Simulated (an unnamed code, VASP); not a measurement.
# Sn in VASP and in the unnamed code

Contents of INCAR:

```
PREC     = Accurate       # precision mode
ENCUT    = 520            # plane-wave cutoff, eV
EDIFF    = 1E-7           # SCF threshold, eV
ISMEAR   = 0              # smearing method
SIGMA    = 0.15           # smearing width, eV
LREAL    = False          # projectors in reciprocal space
LASPH    = True           # aspherical terms in the spheres
NELM     = 100            # most SCF steps
ALGO     = Fast           # electronic algorithm
ISIF     = 2              # what is computed and relaxed
LWAVE    = False          # write WAVECAR
LCHARG   = False          # write CHGCAR
GGA      = PS             # functional
NBANDS   = 13             # bands
```

KPOINTS

```
Automatic mesh
0
Gamma
  18 18 18
```

The input POSCAR:

```
Sn
1.0
   -1.9514913738      1.9514913738      1.8378122646
    1.9514913738     -1.9514913738      1.8378122646
    1.9514913738      1.9514913738     -1.8378122646
Sn
1
Direct
    0.0000000000      0.0000000000      0.0000000000
```

Input for the unnamed code:

```yaml
crystal:
  lattice:
    - [-1.9514913738, 1.9514913738, 1.8378122646]
    - [1.9514913738, -1.9514913738, 1.8378122646]
    - [1.9514913738, 1.9514913738, -1.8378122646]
  atoms:
    - { symbol: Sn, position: [0.0, 0.0, 0.0] }
basis:
  ecutwfc: 420
kpoints:
  mp_grid: { grid: [18, 18, 18] }
hamiltonian:
  xc: pbesol
scf:
  occupations: { method: gaussian, width: 0.15 }
output:
  forces: true
  stress: true
  eigenvalues: true
```

Change from the starting cell: strain +0.030 along x and y, -0.030 along z, atoms carried along.

Alike in both runs: task single point; functional PBEsol; k mesh 18 × 18 × 18; occupations gaussian, width 0.15 eV; no spin polarisation.

|  | VASP | unnamed code |
| --- | --- | --- |
| version | VASP 6.6.1 | unnamed code |
| potentials or method | VASP PAW PBE potentials, release 64 (Sn_d) | scalar-relativistic, plane waves, PAW |
| plane-wave cutoff (eV) | 520 | 420 |
| valence electrons in the cell | 14 | 14 |

```csv
,VASP,unnamed code,unnamed code less VASP
gap on the k mesh at the Fermi level (eV),none,none,-
pressure (GPa),-3.2,-3.2,+0.03
"traceless stress, the component that is largest in VASP (GPa)",-0.54,-0.54,-0.003
```

VASP's potentials were made for PBE, not for PBEsol. A gap of «none» marks a metal or a gap that the smearing closes.

Run times:

|  | VASP | unnamed code |
| --- | --- | --- |
| wall time | not given | 13 s |
| run on | 1 core | 1 thread |
| processor | Intel Xeon 6975P-C (Granite Rapids) | Intel Xeon at 2.5 GHz (Skylake/Cascade Lake) |
| launch command | `mpirun -np 1 vasp_std > vasp.out` | `dft run input.yaml --threads 1 --pin off --max-ram 2560MiB --backend cpu --events-out ev --progress --plain --runs-dir out` |

Each run was timed once on a shared host, so it is rough. A run may also have computed things that aren't shown. The unnamed code was a development build.
